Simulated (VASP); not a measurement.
Set up this calculation in VASP 6.6.1, as the native input.

| Property | Result |
| --- | --- |
| Task | single point |
| Functional | PBE |
| Potentials or basis | VASP PAW PBE potentials, release 64 (Ga_d, W_sv) |
| Cutoff | 520 eV |
| k mesh | 16 × 16 × 20 |
| Occupations | gaussian, width 0.1 eV |
| Spin | no spin polarisation |
| Dipole correction | no |
| Further INCAR settings | ALGO = Fast; EDIFF = 1e-07; NBANDS = 20 |

The structure of GaW lies in POSCAR:

```
GaW
1.0
    3.3283468104      0.0000000000      0.0000000000
    0.0000000000      3.3283468104      0.0000000000
    0.0000000000      0.0000000000      2.7876136951
Ga W
1 1
Direct
    0.5000000000      0.5000000000      0.5000000000
    0.0000000000      0.0000000000      0.0000000000
```

These files were run (other wordings do the same):

INCAR

```
SYSTEM = GaW
  PREC = Accurate
  ENCUT = 520
  EDIFF = 1E-7
  ISMEAR = 0
  SIGMA = 0.1
  LREAL = .False.
  LASPH = .True.
  NELM = 60
  ALGO = Fast
  ISIF = 2
  LWAVE = .False.
  LCHARG = .True.
  GGA = PE
  LELF = .True.
  LVHAR = .True.
  NBANDS = 20
```

KPOINTS

```
regular mesh
0
Gamma
  16 16 20
  0 0 0
```

Potentials or basis: VASP PAW PBE potentials, release 64 (Ga_d, W_sv).

The run is started by

```bash
$ cat potpaw_PBE.64/Ga_d/POTCAR potpaw_PBE.64/W_sv/POTCAR > POTCAR
$ mpirun -np 1 vasp_std > vasp.out
```

It gave:

```json
{
  "Pressure": "0.4 GPa",
  "Band gap on the k mesh": "zero (an odd number of electrons rules out a gap without spin polarisation)"
}
```

Caveat: spin-orbit coupling is left out, which moves the levels of the heavy elements.

Run time: 2.4 min on 1 thread of AMD EPYC 9R45 96-Core Processor (Zen 5), with other jobs on the host, peak memory 0.38 GiB.
